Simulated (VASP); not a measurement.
# CaO (R-3m) in VASP: notebook

CaO is run at these levels: LDA; tasks: single point.

All numbers are computed with VASP 6.6.1; they aren't measurements. Logs are shortened: lines on timing, memory, paths and dates and some standing lists are left out, and cuts for length are marked.

### 1 The cell of the first run

Symmetry: R-3m, No. 166, trigonal system. Conventional cell: a = 3.337 Å, b = 3.337 Å, c = 8.072 Å, α = 90.00°, β = 90.00°, γ = 120.00°. Ca (site symmetry -3m) has 6 O at 2.35 Å within 3.1 Å. Within 3.1 Å of O (site symmetry -3m) lie 6 Ca at 2.35 Å.

### 2 Single point, LDA (strained cell)

File INCAR:

```
PREC = Accurate
ENCUT = 600
EDIFF = 1E-6
ISMEAR = 0
SIGMA = 0.02
LREAL = False
LASPH = True
NELM = 120
ALGO = Normal
ISIF = 2
LWAVE = False
LCHARG = True
GGA = CA
LELF = True
LVHAR = True
NBANDS = 15
GGA_COMPAT = False
```

File KPOINTS:

```
regular mesh
0
Gamma
  9 9 9
```

File POSCAR:

```
CaO
1.0
   -0.0196140081      2.3399511643      2.3399511643
    2.3399511643     -0.0196140081      2.3399511643
    2.3399511643      2.3399511643     -0.0196140081
Ca O
1 1
Direct
    0.0000000000      0.0000000000      0.0000000000
    0.5000000000      0.5000000000      0.5000000000
```

Potentials or basis: VASP PAW LDA potentials, release 64 (Ca_sv, O).

On the command line:

```console
cat potpaw_LDA.64/Ca_sv/POTCAR potpaw_LDA.64/O/POTCAR > POTCAR
mpirun -np 1 vasp_std > vasp.out
```

OUTCAR:

```text
PREC = Accurate
   ENCUT = 600
   EDIFF = 1E-6
   ISMEAR = 0
   LREAL = False
   LASPH = True
   NELM = 120
   ISIF = 2
   GGA = CA

 ion  position               nearest neighbor table
   1  0.000  0.000  0.000-   2 2.35   2 2.35   2 2.35   2 2.35   2 2.35   2 2.35
   2  0.500  0.500  0.500-   1 2.35   1 2.35   1 2.35   1 2.35   1 2.35   1 2.35

  LATTYP: Found a trigonal (rhomboedric) cell.
 ALAT       =     3.3092487987
 COS(alpha) =     0.4916005000

  Lattice vectors:

 A1 = (  -0.0196140081,   2.3399511643,   2.3399511643)
 A2 = (   2.3399511643,  -0.0196140081,   2.3399511643)
 A3 = (   2.3399511643,   2.3399511643,  -0.0196140081)

Analysis of symmetry for initial positions (statically):
=====================================================================
 Subroutine PRICEL returns:
 Original cell was already a primitive cell.

 Routine SETGRP: Setting up the symmetry group for a
 trigonal (rhombohedral) supercell.

 Subroutine GETGRP returns: Found 12 space group operations
 (whereof 12 operations were pure point group operations)
 out of a pool of 12 trial point group operations.

The static configuration has the point symmetry D_3d.

Analysis of symmetry for dynamics (positions and initial velocities):
=====================================================================
 Subroutine PRICEL returns:
 Original cell was already a primitive cell.

 Routine SETGRP: Setting up the symmetry group for a
 trigonal (rhombohedral) supercell.

 Subroutine GETGRP returns: Found 12 space group operations
 (whereof 12 operations were pure point group operations)
 out of a pool of 12 trial point group operations.

The dynamic configuration has the point symmetry D_3d.

 Subroutine INISYM returns: Found 12 space group operations
 (whereof 12 operations are pure point group operations),
 and found     1 'primitive' translations

----------------------------------------------------------------------------------------

                                     Primitive cell

  volume of cell :      25.9464

  direct lattice vectors                    reciprocal lattice vectors
    -0.019614008  2.339951164  2.339951164    -0.211011600  0.212795299  0.212795299
     2.339951164 -0.019614008  2.339951164     0.212795299 -0.211011600  0.212795299
     2.339951164  2.339951164 -0.019614008     0.212795299  0.212795299 -0.211011600

  length of vectors
     3.309248799  3.309248799  3.309248799     0.367545336  0.367545336  0.367545336

  position of ions in fractional coordinates (direct lattice)
     0.000000000  0.000000000  0.000000000
     0.500000000  0.500000000  0.500000000

  ion indices of the primitive-cell ions
   primitive index   ion index
                 1           1
                 2           2

----------------------------------------------------------------------------------------

 KPOINTS: regular mesh

Automatic generation of k-mesh.
 Grid dimensions read from file:
 generate k-points for:    9    9    9

 Generating k-lattice:

  Cartesian coordinates                     Fractional coordinates (reciprocal lattice)
    -0.023445733  0.023643922  0.023643922     0.111111111  0.000000000  0.000000000
     0.023643922 -0.023445733  0.023643922     0.000000000  0.111111111  0.000000000
     0.023643922  0.023643922 -0.023445733     0.000000000  0.000000000  0.111111111

  Length of vectors
     0.040838371  0.040838371  0.040838371

  Shift w.r.t. Gamma in fractional coordinates (k-lattice)
     0.000000000  0.000000000  0.000000000

 Subroutine IBZKPT returns following result:
 ===========================================

 Found     85 irreducible k-points:

 Following reciprocal coordinates:
            Coordinates               Weight
  0.000000  0.000000  0.000000      1.000000
  0.111111  0.000000 -0.000000      6.000000
  0.222222  0.000000  0.000000      6.000000
  0.333333  0.000000  0.000000      6.000000
  0.444444  0.000000  0.000000      6.000000
  0.111111  0.111111  0.000000      6.000000
[... 16 lines left out ...]
 -0.333333  0.333333  0.000000      6.000000
  0.444444  0.444444  0.000000      6.000000
 [... further k-points ...]
   k-points           NKPTS =     85   k-points in BZ     NKDIM =     85   number of bands    NBANDS=     15
   number of dos      NEDOS =    301   number of ions     NIONS =      2
   total plane-waves  NPLWV =  21952
   dimension x,y,z NGX =    28 NGY =   28 NGZ =   28
   dimension x,y,z NGXF=    56 NGYF=   56 NGZF=   56
   ions per type =               1   1
   NGX,Y,Z   is equivalent  to a cutoff of  14.07, 14.07, 14.07 a.u.
   NGXF,Y,Z  is equivalent  to a cutoff of  28.13, 28.13, 28.13 a.u.
 SYSTEM =  unknown system
   PREC   = accura    normal or accurate (medium, high low for compatibility)
   ISTART =      0    job   : 0-new  1-cont  2-samecut
   ICHARG =      2    charge: 1-file 2-atom 10-const
   ISPIN  =      1    spin polarized calculation?
   LNONCOLLINEAR =      F non collinear calculations
   LSORBIT =      F    spin-orbit coupling
   LASPH  =      T    aspherical Exc in radial PAW
   ENCUT  =  600.0 eV  44.10 Ry    6.64 a.u.   6.61  6.61  6.61*2*pi/ulx,y,z
   NELM   =    120;   NELMIN=  2; NELMDL= -5     # of ELM steps
   EDIFF  = 0.1E-05   stopping-criterion for ELM
   LREAL  =      F    real-space projection
   EDIFFG = 0.1E-04   stopping-criterion for IOM
   NSW    =      0    number of steps for IOM
   IBRION =     -1    ionic relax: 0-MD 1-quasi-New 2-CG
   NFREE  =      0    steps in history (QN), initial steepest desc. (CG)
   ISIF   =      2    stress and relaxation
   ISYM   =      2    0-nonsym 1-usesym 2-fastsym
   POTIM  = 0.5000    time-step for ionic-motion
   TEBEG  =    0.0;   TEEND  =   0.0 temperature during run
   PSTRESS=    0.0 pullay stress
   NELECT =      16.0000    total number of electrons
   NUPDOWN=      -1.0000    fix difference up-down
   EMIN   =  10.00;   EMAX   =-10.00  energy-range for DOS
   EFERMI =   0.00;   METHOD = LEGACY
   ISMEAR =     0;   SIGMA  =   0.02  broadening in eV -4-tet -1-fermi 0-gaus
   EFERMI_NEDOS =   21; number of points for ismear=-14 and -15
   IALGO  =     38    algorithm
   IMIX   =      4    mixing-type and parameters
     AMIX     =   0.40;   BMIX     =  1.00
     AMIX_MAG =   1.60;   BMIX_MAG =  1.00
  volume/ion in A,a.u.               =      12.97        87.55
  Fermi-wavevector in a.u.,A,eV,Ry     =   1.393443  2.633226 26.418211  1.941684
  Thomas-Fermi vector in A             =   2.517089
   LORBIT       =      0    0 simple, 1 ext, 2 COOP (PROOUT), +10 PAW based schemes
   GGA     = CA    functional components
   LHFCALC =     F    Hartree Fock is set to
   AEXX    =    0.0000 exact exchange contribution
   IVDW    =     0    specifies the selected vdW correction
   LEPSILON=     F    determine dielectric tensor
   LRPA    =     F    only Hartree local field effects (RPA)
 non-spin polarized calculation
 Gauss-broadening in eV      SIGMA  =   0.02
  energy-cutoff  :      600.00
  volume of cell :       25.95
 maximum number of plane-waves:       887
   NGX = 13   NGY = 13   NGZ = 13

 number of electron      15.9999999 magnetization

 Free energy of the ion-electron system (eV)
  ---------------------------------------------------
  ext. energy  EPLUGINS =         0.00000000
  ---------------------------------------------------
  free energy    TOTEN  =       -14.22045534 eV

  energy without entropy =      -14.22045534  energy(sigma->0) =      -14.22045534

 E-fermi :   2.6208     XC(G=0): -11.3648

 val. band max:        2.4469698985   @ k =   0.0000   0.0000   0.0000
 cond. band min:       5.8951926001   @ k =   0.4444   0.4444   0.0000
 fundamental gap:      3.4482227016
 Fermi energy:         2.6207718808

 k-point     1 :       0.0000    0.0000    0.0000
  band No.  band energies     occupation
      1     -34.3857      2.00000
      2     -15.3747      2.00000
      3     -15.3747      2.00000
      4     -15.3687      2.00000
      5     -12.9220      2.00000
      6       2.4055      2.00000
      7       2.4055      2.00000
      8       2.4470      2.00000
      9       7.5454      0.00000
     10       8.6305      0.00000
     11       8.6305      0.00000
     12       8.7776      0.00000
     13      10.3666      0.00000
     14      10.3666      0.00000
     15      17.6314      0.00000

 k-point     2 :       0.1111    0.0000   -0.0000
  band No.  band energies     occupation
      1     -34.3685      2.00000
      2     -15.6288      2.00000
      3     -15.3818      2.00000
      4     -15.3778      2.00000
      5     -12.6613      2.00000
      6       1.9444      2.00000
      7       2.2076      2.00000
      8       2.2492      2.00000
      9       8.1098      0.00000
     10       8.6156      0.00000
     11       8.8629      0.00000
     12       8.9964      0.00000
     13      10.7013      0.00000
     14      10.7021      0.00000
     15      18.1944      0.00000

 k-point     3 :       0.2222    0.0000    0.0000
  band No.  band energies     occupation
      1     -34.3248      2.00000
      2     -16.1341      2.00000
      3     -15.3997      2.00000
      4     -15.3988      2.00000
      5     -12.1393      2.00000
      6       0.9954      2.00000
      7       1.7602      2.00000
      8       1.8114      2.00000
      9       8.6678      0.00000
     10       9.3722      0.00000
     11       9.4914      0.00000
     12       9.6360      0.00000
     13      11.5371      0.00000
     14      11.5403      0.00000
     15      18.9458      0.00000
[... 343 lines left out ...]
 k-point    23 :      -0.3333    0.3333    0.0000
  band No.  band energies     occupation
      1     -34.2018      2.00000
      2     -16.3434      2.00000
      3     -15.9454      2.00000
      4     -15.5360      2.00000
      5     -11.9234      2.00000
      6       0.5497      2.00000
      7       1.2778      2.00000
      8       1.3740      2.00000
      9       8.4273      0.00000
     10      10.0583      0.00000
     11      11.4488      0.00000
     12      11.5318      0.00000
     13      13.0678      0.00000
     14      16.4900      0.00000
     15      16.8409      0.00000

 k-point    24 :       0.4444    0.4444    0.0000
  band No.  band energies     occupation
      1     -34.1963      2.00000
      2     -16.1886      2.00000
      3     -15.6723      2.00000
      4     -15.6594      2.00000
      5     -12.6223      2.00000
      6       1.0645      2.00000
      7       2.0415      2.00000
      8       2.0799      2.00000
      9       5.8952      0.00000
     10      10.8787      0.00000
     11      11.6323      0.00000
     12      12.3312      0.00000
     13      12.3386      0.00000
     14      13.9453      0.00000
     15      16.9726      0.00000

 [... further k-points ...]

------------------------ aborting loop because EDIFF is reached ----------------------------------------

  FORCE on cell =-STRESS in cart. coord.  units (eV):
  Direction    XX          YY          ZZ          XY          YZ          ZX
  --------------------------------------------------------------------------------------
  -------------------------------------------------------------------------------------
  Total        0.2523057      0.2523057      0.2523057      0.1046844      0.1046844      0.1046844
  in kB       15.5797659     15.5797659     15.5797659      6.4642156      6.4642156      6.4642156
  external PRESSURE =      15.5797659 kB  Pullay stress =       0.0000000 kB

 VOLUME and BASIS-vectors are now :
 -----------------------------------------------------------------------------
  energy-cutoff  :      600.00
  volume of cell :       25.95
      direct lattice vectors                 reciprocal lattice vectors
    -0.019614008  2.339951164  2.339951164    -0.211011600  0.212795299  0.212795299
     2.339951164 -0.019614008  2.339951164     0.212795299 -0.211011600  0.212795299
     2.339951164  2.339951164 -0.019614008     0.212795299  0.212795299 -0.211011600

 POSITION                                       TOTAL-FORCE (eV/Angst)
 -----------------------------------------------------------------------------------
      0.00000      0.00000      0.00000         0.000000     -0.000000      0.000000
      2.33014      2.33014      2.33014        -0.000000      0.000000     -0.000000
 -----------------------------------------------------------------------------------
    total drift:                                0.000000      0.000000      0.000000

  FREE ENERGIE OF THE ION-ELECTRON SYSTEM (eV)
  ---------------------------------------------------
  free  energy   TOTEN  =       -14.2204553426 eV

  energy  without entropy=      -14.2204553426  energy(sigma->0) =      -14.22045534
```

It took 28 s on 1 thread of Intel Xeon 8259CL, shared host; peak memory 0.17 GiB.

What came out:

* Free energy: -14.2205 eV
* Pressure: 1.6 GPa
* Band gap on the k mesh: 3.45 eV (least direct gap 3.82 eV)

Levels at points of the mesh, in eV from the valence-band top:
| k point | band 6 | band 7 | band 8 | band 9 | band 10 | band 11 |
| --- | --- | --- | --- | --- | --- | --- |
| (0.00, 0.00, 0.00) | -0.04 | -0.04 | 0.00 | 5.10 | 6.18 | 6.18 |

Caveat: the cell differs from its parent crystal (strained cell).

### 3 Single point, LDA

File INCAR:

```
  PREC = Accurate
  ENCUT = 600
  EDIFF = 1E-6
  ISMEAR = 0
  SIGMA = 0.01
  LREAL = F
  LASPH = T
  NELM = 120
  ALGO = Normal
  ISIF = 2
  LWAVE = F
  LCHARG = T
  LELF = T
  LVHAR = T
  NBANDS = 15
  GGA_COMPAT = F
```

KPOINTS is that of step 2.

POSCAR is that of step 2.

Potentials or basis: VASP PAW LDA potentials, release 64 (Ca_sv, O).

On the command line:

```console
cat potpaw_LDA.64/Ca_sv/POTCAR potpaw_LDA.64/O/POTCAR > POTCAR
mpirun -np 1 vasp_std > vasp.out
```

Run time: 30 s. Hardware: 1 thread of Intel Xeon 8259CL, shared host; peak memory 0.17 GiB.

The run converged. Its results:

| Property | Result |
| --- | --- |
| Free energy | -14.2205 eV |
| Pressure | 1.6 GPa |
| Band gap on the k mesh | 3.45 eV (least direct gap 3.82 eV) |

Stress tensor (GPa, compression positive):
```
1.56 0.65 0.65
0.65 1.56 0.65
0.65 0.65 1.56
```

Levels at points of the mesh, in eV from the valence-band top:
| k point | band 4 | band 5 | band 6 | band 7 | band 8 | band 9 | band 10 | band 11 | band 12 | band 13 |
| --- | --- | --- | --- | --- | --- | --- | --- | --- | --- | --- |
| (0.00, 0.00, 0.00) | -17.82 | -15.37 | -0.04 | -0.04 | 0.00 | 5.10 | 6.18 | 6.18 | 6.33 | 7.92 |
